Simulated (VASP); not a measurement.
Here is a VASP 6.6.1 calculation.

File INCAR:

```
PREC     = Accurate       # precision mode
ENCUT    = 600            # plane-wave cutoff, eV
EDIFF    = 1E-6           # SCF threshold, eV
ISMEAR   = 0              # smearing method
SIGMA    = 0.1            # smearing width, eV
LREAL    = False          # projectors in reciprocal space
LASPH    = True           # aspherical terms in the spheres
NELM     = 60             # most SCF steps
ALGO     = Normal         # electronic algorithm
ISIF     = 3              # what is computed and relaxed
LWAVE    = False          # write WAVECAR
LCHARG   = False          # write CHGCAR
GGA      = PE             # functional
IBRION   = 2              # ionic algorithm
NSW      = 90             # ionic steps
EDIFFG   = -0.04          # ionic threshold
```

The input KPOINTS:

```
Automatic mesh
0
Gamma
  6 6 4
```

File POSCAR:

```
ScAl2Sb2As
1.0
    4.3838942900      0.0000000000      0.0000000000
   -2.1919471500      3.7965638200      0.0000000000
    0.0000000000      0.0000000000      7.2734964800
Sc Al Sb As
1 2 2 1
Direct
    0.0000000000      0.0000000000      0.5000000000
    0.6666666700      0.3333333300      0.6642119900
    0.3333333300      0.6666666700      0.3357880100
    0.6666666700      0.3333333300      0.2723650000
    0.3333333300      0.6666666700      0.7276350000
    0.0000000000      0.0000000000      0.0000000000
```

Potentials or basis: VASP PAW PBE potentials, release 64 (Sc_sv, Al, Sb, As).

Run with:

```bash
$ cat potpaw_PBE.64/Sc_sv/POTCAR potpaw_PBE.64/Al/POTCAR potpaw_PBE.64/Sb/POTCAR potpaw_PBE.64/As/POTCAR > POTCAR
$ mpirun -np 1 vasp_std > vasp.out
```

Q: Predict the relaxed cell.

A: a = 5.184 Å, b = 5.184 Å, c = 5.582 Å, α = 90.00°, β = 90.00°, γ = 120.00°.

Q: What does it give for the space group after relaxing (to 0.1 Å)?

A: P-3m1 (No. 164).

Final structure:
```
Sc Al Sb As
1.0
     5.18418    0.00000    0.00000
    -2.59209    4.48963    0.00000
     0.00000    0.00000    5.58219
Sc Al Sb As
1 2 2 1
Direct
  0.00000 0.00000 0.50000
  0.66667 0.33333 0.78232
  0.33333 0.66667 0.21768
  0.66667 0.33333 0.27643
  0.33333 0.66667 0.72357
  0.00000 0.00000 0.00000
```

Caveat: the highest band is partly filled, so the run has too few bands; a cell axis changed by over 15 % at a fixed basis, so the end point is rough.

Timing: the PBE cell relaxation behind this (6 atoms in its input) took 20 min of wall time on one MPI rank of Intel Xeon Platinum 8488C (Sapphire Rapids). The host was shared, so the time is rough.
